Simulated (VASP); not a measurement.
# Ta (Im-3m) in VASP: a series of runs

Aim: see how the results for Ta move with the level of theory and the settings. Levels: B3LYP, HSE06. Tasks: single point.

All numbers are computed with VASP 6.6.1; they aren't measurements. Logs are shortened: lines on timing, memory, paths and dates and some standing lists are left out, and cuts for length are marked.

**1. The cell of the first run**

The structure is cubic, space group Im-3m (No. 229). The conventional cell has a = 3.303 Å, b = 3.303 Å, c = 3.303 Å, α = 90.00°, β = 90.00°, γ = 90.00°. Ta (site symmetry m-3m) has 14 Ta at 2.86 to 3.30 Å within 3.8 Å.

**2. Single point, B3LYP**

POSCAR

```
Ta
1.0
   -1.6512800000      1.6512800000      1.6512800000
    1.6512800000     -1.6512800000      1.6512800000
    1.6512800000      1.6512800000     -1.6512800000
Ta
1
Direct
    0.0000000000      0.0000000000      0.0000000000
```

INCAR.step1

```
PREC = Accurate
ENCUT = 520
EDIFF = 1E-5
ISMEAR = -1
SIGMA = 0.05
LREAL = F
LASPH = T
NELM = 80
ALGO = Normal
ISIF = 2
LWAVE = T
NBANDS = 12
GGA = PE
```

INCAR.step2

```
PREC = Accurate
ENCUT = 520
EDIFF = 1E-7
ISMEAR = -1
SIGMA = 0.05
LREAL = F
LASPH = T
NELM = 80
ALGO = Normal
ISIF = 2
LWAVE = F
LCHARG = T
GGA = B3
LHFCALC = T
AEXX = 0.2
AGGAX = 0.72
AGGAC = 0.81
ALDAC = 0.19
PRECFOCK = Normal
LELF = T
LVHAR = T
NBANDS = 12
ISTART = 1
```

KPOINTS

```
Automatic mesh
0
Gamma
  6 6 6
```

Potentials or basis: VASP PAW PBE potentials, release 64 (Ta_pv).

Started as:

```bash
$ cat potpaw_PBE.64/Ta_pv/POTCAR > POTCAR
$ cp INCAR.step1 INCAR
$ mpirun -np 1 vasp_std > vasp.out
$ cp INCAR.step2 INCAR
$ mpirun -np 1 vasp_std > vasp.out
```

OUTCAR:

```text
PREC = Accurate
   ENCUT = 520
   EDIFF = 1E-7
   ISMEAR = -1
   LREAL = F
   LASPH = T
   NELM = 80
   ISIF = 2
   GGA = B3
   LHFCALC = T
   AEXX = 0.2
   PRECFOCK = Normal
   ISTART = 1

 ion  position               nearest neighbor table
   1  0.000  0.000  0.000-

  LATTYP: Found a body centered cubic cell.
 ALAT       =     3.3025600000

  Lattice vectors:

 A1 = (  -1.6512800000,   1.6512800000,   1.6512800000)
 A2 = (   1.6512800000,  -1.6512800000,   1.6512800000)
 A3 = (   1.6512800000,   1.6512800000,  -1.6512800000)

Analysis of symmetry for initial positions (statically):
=====================================================================
 Subroutine PRICEL returns:
 Original cell was already a primitive cell.

 Routine SETGRP: Setting up the symmetry group for a
 body centered cubic supercell.

 Subroutine GETGRP returns: Found 48 space group operations
 (whereof 48 operations were pure point group operations)
 out of a pool of 48 trial point group operations.

The static configuration has the point symmetry O_h .

Analysis of symmetry for dynamics (positions and initial velocities):
=====================================================================
 Subroutine PRICEL returns:
 Original cell was already a primitive cell.

 Routine SETGRP: Setting up the symmetry group for a
 body centered cubic supercell.

 Subroutine GETGRP returns: Found 48 space group operations
 (whereof 48 operations were pure point group operations)
 out of a pool of 48 trial point group operations.

The dynamic configuration has the point symmetry O_h .

 Subroutine INISYM returns: Found 48 space group operations
 (whereof 48 operations are pure point group operations),
 and found     1 'primitive' translations

----------------------------------------------------------------------------------------

                                     Primitive cell

  volume of cell :      18.0104

  direct lattice vectors                    reciprocal lattice vectors
    -1.651280000  1.651280000  1.651280000     0.000000000  0.302795407  0.302795407
     1.651280000 -1.651280000  1.651280000     0.302795407  0.000000000  0.302795407
     1.651280000  1.651280000 -1.651280000     0.302795407  0.302795407  0.000000000

  length of vectors
     2.860100858  2.860100858  2.860100858     0.428217371  0.428217371  0.428217371

  position of ions in fractional coordinates (direct lattice)
     0.000000000  0.000000000  0.000000000

  ion indices of the primitive-cell ions
   primitive index   ion index
                 1           1

----------------------------------------------------------------------------------------

 KPOINTS: Automatic mesh

Automatic generation of k-mesh.
 Grid dimensions read from file:
 generate k-points for:    6    6    6

 Generating k-lattice:

  Cartesian coordinates                     Fractional coordinates (reciprocal lattice)
     0.000000000  0.050465901  0.050465901     0.166666667  0.000000000  0.000000000
     0.050465901  0.000000000  0.050465901     0.000000000  0.166666667  0.000000000
     0.050465901  0.050465901  0.000000000     0.000000000  0.000000000  0.166666667

  Length of vectors
     0.071369562  0.071369562  0.071369562

  Shift w.r.t. Gamma in fractional coordinates (k-lattice)
     0.000000000  0.000000000  0.000000000

 Subroutine IBZKPT returns following result:
 ===========================================

 Found     16 irreducible k-points:

 Following reciprocal coordinates:
            Coordinates               Weight
  0.000000  0.000000  0.000000      1.000000
  0.166667  0.000000  0.000000     12.000000
  0.333333  0.000000  0.000000     12.000000
  0.500000  0.000000  0.000000      6.000000
  0.166667  0.166667  0.000000     24.000000
  0.333333  0.166667  0.000000     48.000000
[... 8 lines left out ...]
  0.500000  0.500000  0.333333     12.000000
  0.500000  0.500000  0.500000      1.000000
   k-points           NKPTS =     16   k-points in BZ     NKDIM =    216   number of bands    NBANDS=     12
   number of dos      NEDOS =    301   number of ions     NIONS =      1
   total plane-waves  NPLWV =  13824
   dimension x,y,z NGX =    24 NGY =   24 NGZ =   24
   dimension x,y,z NGXF=    48 NGYF=   48 NGZF=   48
   ions per type =               1
   NGX,Y,Z   is equivalent  to a cutoff of  13.95, 13.95, 13.95 a.u.
   NGXF,Y,Z  is equivalent  to a cutoff of  27.90, 27.90, 27.90 a.u.
 SYSTEM =  unknown system
   PREC   = accura    normal or accurate (medium, high low for compatibility)
   ISTART =      1    job   : 0-new  1-cont  2-samecut
   ICHARG =      0    charge: 1-file 2-atom 10-const
   ISPIN  =      1    spin polarized calculation?
   LNONCOLLINEAR =      F non collinear calculations
   LSORBIT =      F    spin-orbit coupling
   LASPH  =      T    aspherical Exc in radial PAW
   ENCUT  =  520.0 eV  38.22 Ry    6.18 a.u.   5.32  5.32  5.32*2*pi/ulx,y,z
   NELM   =     80;   NELMIN=  2; NELMDL=  0     # of ELM steps
   EDIFF  = 0.1E-06   stopping-criterion for ELM
   LREAL  =      F    real-space projection
   EDIFFG = 0.1E-05   stopping-criterion for IOM
   NSW    =      0    number of steps for IOM
   IBRION =     -1    ionic relax: 0-MD 1-quasi-New 2-CG
   NFREE  =      0    steps in history (QN), initial steepest desc. (CG)
   ISIF   =      2    stress and relaxation
   ISYM   =      3    0-nonsym 1-usesym 2-fastsym
   POTIM  = 0.5000    time-step for ionic-motion
   TEBEG  =    0.0;   TEEND  =   0.0 temperature during run
   PSTRESS=    0.0 pullay stress
   NELECT =      11.0000    total number of electrons
   NUPDOWN=      -1.0000    fix difference up-down
   EMIN   =  10.00;   EMAX   =-10.00  energy-range for DOS
   EFERMI =   0.00;   METHOD = LEGACY
   ISMEAR =    -1;   SIGMA  =   0.05  broadening in eV -4-tet -1-fermi 0-gaus
   EFERMI_NEDOS =   21; number of points for ismear=-14 and -15
   IALGO  =     38    algorithm
   IMIX   =      1    mixing-type and parameters
     AMIX     =   0.40;   BMIX     =  1.00
     AMIX_MAG =   1.60;   BMIX_MAG =  1.00
  volume/ion in A,a.u.               =      18.01       121.54
  Fermi-wavevector in a.u.,A,eV,Ry     =   1.388988  2.624806 26.249534  1.929286
  Thomas-Fermi vector in A             =   2.513061
   LORBIT       =      0    0 simple, 1 ext, 2 COOP (PROOUT), +10 PAW based schemes
   GGA     = B3    functional components
   LHFCALC =     T    Hartree Fock is set to
   PRECFOCK=normal    Normal, Fast or Accurate (Low or Medium for compatibility)
   ENCUT4O =  -1.0   cutoff for four orbital integrals eV
   NKREDX  =     1    reduce k-point grid by
   NKREDY  =     1    reduce k-point grid by
   NKREDZ  =     1    reduce k-point grid by
   AEXX    =    0.2000 exact exchange contribution
   HFSCREEN=    0.0000 screening length (either q_TF or 0.3 A-1)
   HFSCREENC=   0.0000 screening length for correlation (either q_TF or 0.3 A-1)
   ENCUTFOCK=  -1.0 apply spherical cutoff to Coloumb kernel
   IVDW    =     0    specifies the selected vdW correction
   LEPSILON=     F    determine dielectric tensor
   LRPA    =     F    only Hartree local field effects (RPA)
 non-spin polarized calculation
  energy-cutoff  :      520.00
  volume of cell :       18.01
 maximum number of plane-waves:       498
 NGX is ok and might be reduce to    24

 number of electron      11.0000002 magnetization

 Free energy of the ion-electron system (eV)
  ---------------------------------------------------
  ext. energy  EPLUGINS =         0.00000000
  ---------------------------------------------------
  free energy    TOTEN  =       -12.61028549 eV

  energy without entropy =      -12.59919068  energy(sigma->0) =      -12.60473808

 E-fermi :   5.4301     XC(G=0): -10.0584

 val. band max:        5.3556197691   @ k =   0.3333   0.1667   0.0000
 cond. band min:       5.8850831579   @ k =   0.3333   0.0000   0.0000
 fundamental gap:      0.5294633888
 Fermi energy:         5.4301066842

 k-point     1 :       0.0000    0.0000    0.0000
  band No.  band energies     occupation
      1     -29.5877      2.00000
      2     -29.5877      2.00000
      3     -29.5877      2.00000
      4      -3.3107      2.00000
      5       6.9733      0.00000
      6       6.9733      0.00000
      7       6.9733      0.00000
      8      10.5547      0.00000
      9      10.5547      0.00000
     10      21.7209      0.00000
     11      21.9499      0.00000
     12      21.9499      0.00000

 k-point     2 :       0.1667    0.0000    0.0000
  band No.  band energies     occupation
      1     -29.9416      2.00000
      2     -29.6946      2.00000
      3     -29.5904      2.00000
      4      -2.0332      2.00000
      5       6.0704      0.00001
      6       6.4420      0.00000
      7       8.2176      0.00000
      8       9.7990      0.00000
      9      10.5607      0.00000
     10      21.7198      0.00000
     11      22.6952      0.00000
     12      24.0794      0.00000

 k-point     3 :       0.3333    0.0000    0.0000
  band No.  band energies     occupation
      1     -30.6019      2.00000
      2     -29.9016      2.00000
      3     -29.5938      2.00000
      4       0.1701      2.00000
      5       4.1708      2.00000
      6       5.8851      0.00022
      7      10.2477      0.00000
      8      10.9355      0.00000
      9      11.5518      0.00000
     10      20.6160      0.00000
     11      21.3893      0.00000
     12      21.7739      0.00000

 k-point     4 :       0.5000    0.0000    0.0000
  band No.  band energies     occupation
      1     -30.9108      2.00000
      2     -30.0029      2.00000
      3     -29.5952      2.00000
      4       0.4774      2.00000
      5       3.5486      2.00000
      6       7.5869      0.00000
      7      10.3860      0.00000
      8      11.3962      0.00000
      9      14.3445      0.00000
     10      18.5435      0.00000
     11      18.7764      0.00000
     12      21.7298      0.00000

 k-point     5 :       0.1667    0.1667    0.0000
  band No.  band energies     occupation
      1     -30.3887      2.00000
      2     -29.8362      2.00000
      3     -29.6669      2.00000
      4      -0.0247      2.00000
      5       4.6132      2.00000
      6       4.8357      1.99999
      7       9.4011      0.00000
      8      10.8171      0.00000
      9      11.2118      0.00000
     10      21.6966      0.00000
     11      22.0585      0.00000
     12      23.8318      0.00000
[... 108 lines left out ...]
      1     -30.6409      2.00000
      2     -30.3407      2.00000
      3     -29.9154      2.00000
      4       2.7483      2.00000
      5       3.0197      2.00000
      6       5.1828      1.98587
      7       9.5578      0.00000
      8      11.3519      0.00000
      9      15.3398      0.00000
     10      18.2911      0.00000
     11      21.5151      0.00000
     12      21.7260      0.00000

 k-point    14 :      -0.3333    0.3333    0.3333
  band No.  band energies     occupation
      1     -30.4618      2.00000
      2     -30.2570      2.00000
      3     -30.2570      2.00000
      4       2.2339      2.00000
      5       2.5928      2.00000
      6       8.8011      0.00000
      7       8.8011      0.00000
      8      11.1534      0.00000
      9      11.5942      0.00000
     10      21.7154      0.00000
     11      22.5242      0.00000
     12      22.5242      0.00000

 k-point    15 :       0.5000    0.5000    0.3333
  band No.  band energies     occupation
      1     -30.5945      2.00000
      2     -30.3699      2.00000
      3     -30.2779      2.00000
      4       1.7720      2.00000
      5       2.0484      2.00000
      6       9.2248      0.00000
      7       9.3109      0.00000
      8      13.5855      0.00000
      9      15.2171      0.00000
     10      17.1326      0.00000
     11      19.1856      0.00000
     12      21.7201      0.00000

 k-point    16 :       0.5000    0.5000    0.5000
  band No.  band energies     occupation
      1     -30.4859      2.00000
      2     -30.4859      2.00000
      3     -30.4859      2.00000
      4       1.0707      2.00000
      5       1.0707      2.00000
      6      13.3495      0.00000
      7      13.3495      0.00000
      8      13.3495      0.00000
      9      15.4107      0.00000
     10      15.4107      0.00000
     11      15.4107      0.00000
     12      21.6736      0.00000

------------------------ aborting loop because EDIFF is reached ----------------------------------------

  FORCE on cell =-STRESS in cart. coord.  units (eV):
  Direction    XX          YY          ZZ          XY          YZ          ZX
  --------------------------------------------------------------------------------------
  -------------------------------------------------------------------------------------
  Total        0.9831084      0.9831084      0.9831084      0.0000000      0.0000000      0.0000000
  in kB       87.4560480     87.4560480     87.4560480      0.0000000      0.0000000      0.0000000
  external PRESSURE =      87.4560480 kB  Pullay stress =       0.0000000 kB

 VOLUME and BASIS-vectors are now :
 -----------------------------------------------------------------------------
  energy-cutoff  :      520.00
  volume of cell :       18.01
      direct lattice vectors                 reciprocal lattice vectors
    -1.651280000  1.651280000  1.651280000     0.000000000  0.302795407  0.302795407
     1.651280000 -1.651280000  1.651280000     0.302795407  0.000000000  0.302795407
     1.651280000  1.651280000 -1.651280000     0.302795407  0.302795407  0.000000000

 POSITION                                       TOTAL-FORCE (eV/Angst)
 -----------------------------------------------------------------------------------
      0.00000      0.00000      0.00000         0.000000      0.000000      0.000000
 -----------------------------------------------------------------------------------
    total drift:                               -0.000000     -0.000000     -0.000000

  FREE ENERGIE OF THE ION-ELECTRON SYSTEM (eV)
  ---------------------------------------------------
  free  energy   TOTEN  =       -12.6102854911 eV

  energy  without entropy=      -12.5991906778  energy(sigma->0) =      -12.60473808
```

Run time: 29 min. Hardware: 1 thread of AMD EPYC, shared host; peak memory 0.12 GiB.

What came out:

| Item | Value |
| --- | --- |
| Free energy | -12.6103 eV |
| Pressure | 8.7 GPa |
| Band gap on the k mesh | zero (an odd number of electrons rules out a gap without spin polarisation) |

Levels at points of the mesh, in eV from the Fermi level:
```
           k point  band 1  band 2  band 3  band 4  band 5  band 6  band 7  band 8  band 9  band 10
(0.00, 0.00, 0.00)  -35.02  -35.02  -35.02   -8.74    1.54    1.54    1.54    5.12    5.12    16.29
(0.50, 0.00, 0.00)  -36.34  -35.43  -35.03   -4.95   -1.88    2.16    4.96    5.97    8.91    13.11
(0.50, 0.50, 0.50)  -35.92  -35.92  -35.92   -4.36   -4.36    7.92    7.92    7.92    9.98     9.98
```

Caveat: the k points lie up to 0.45 Å⁻¹ apart, too coarse for converged energies and pressures of a metal; the PAW data sets were made with another functional, which shifts forces and pressure a little; spin-orbit coupling is left out, which moves the levels of the heavy elements.

**3. Single point, HSE06**

This run uses another cell than the first one, of 18.43 Å³/atom.

POSCAR

```
Ta
1.0
   -1.6639599350      1.6639599350      1.6639599350
    1.6639599350     -1.6639599350      1.6639599350
    1.6639599350      1.6639599350     -1.6639599350
Ta
1
Direct
    0.0000000000      0.0000000000      0.0000000000
```

INCAR.step1

```
PREC = Accurate
ENCUT = 520
EDIFF = 1E-5
ISMEAR = -1
SIGMA = 0.05
LREAL = False
LASPH = True
NELM = 60
ALGO = Normal
ISIF = 2
LWAVE = True
LCHARG = False
NBANDS = 12
GGA = PE
```

INCAR.step2

```
PREC = Accurate
ENCUT = 520
EDIFF = 1E-6
ISMEAR = -1
SIGMA = 0.05
LREAL = False
LASPH = True
NELM = 60
ALGO = Normal
ISIF = 2
LWAVE = False
LCHARG = False
GGA = PE
LHFCALC = True
HFSCREEN = 0.2079
PRECFOCK = Normal
NBANDS = 12
ISTART = 1
```

KPOINTS

```
regular mesh
0
Gamma
  6 6 6
```

Potentials or basis: VASP PAW PBE potentials, release 64 (Ta_pv).

Started as:

```bash
$ cat potpaw_PBE.64/Ta_pv/POTCAR > POTCAR
$ cp INCAR.step1 INCAR
$ mpirun -np 1 vasp_std > vasp.out
$ cp INCAR.step2 INCAR
$ mpirun -np 1 vasp_std > vasp.out
```

Run time: 37 min. Hardware: 1 thread of AMD EPYC, shared host; peak memory 0.22 GiB.

It converged, with:

```
Free energy            : -13.4443 eV
Pressure               : -1.2 GPa
Band gap on the k mesh : zero (an odd number of electrons rules out a gap without spin polarisation)
```

Levels at points of the mesh, in eV from the Fermi level:
| k point | band 2 | band 3 | band 4 | band 5 | band 6 | band 7 | band 8 | band 9 |
| --- | --- | --- | --- | --- | --- | --- | --- | --- |
| (0.00, 0.00, 0.00) | -35.44 | -35.44 | -8.78 | 1.33 | 1.33 | 1.33 | 4.89 | 4.89 |
| (0.50, 0.00, 0.00) | -35.82 | -35.44 | -4.75 | -1.52 | 1.42 | 4.72 | 5.76 | 8.61 |
| (0.50, 0.50, 0.50) | -36.27 | -36.27 | -4.06 | -4.06 | 7.65 | 7.65 | 7.65 | 9.32 |

Caveat: the k points lie up to 0.45 Å⁻¹ apart, too coarse for converged energies and pressures of a metal; the PAW data sets were made with another functional, which shifts forces and pressure a little; spin-orbit coupling is left out, which moves the levels of the heavy elements.

The gap in the log of VASP goes by the Fermi energy; the results here count the filled bands.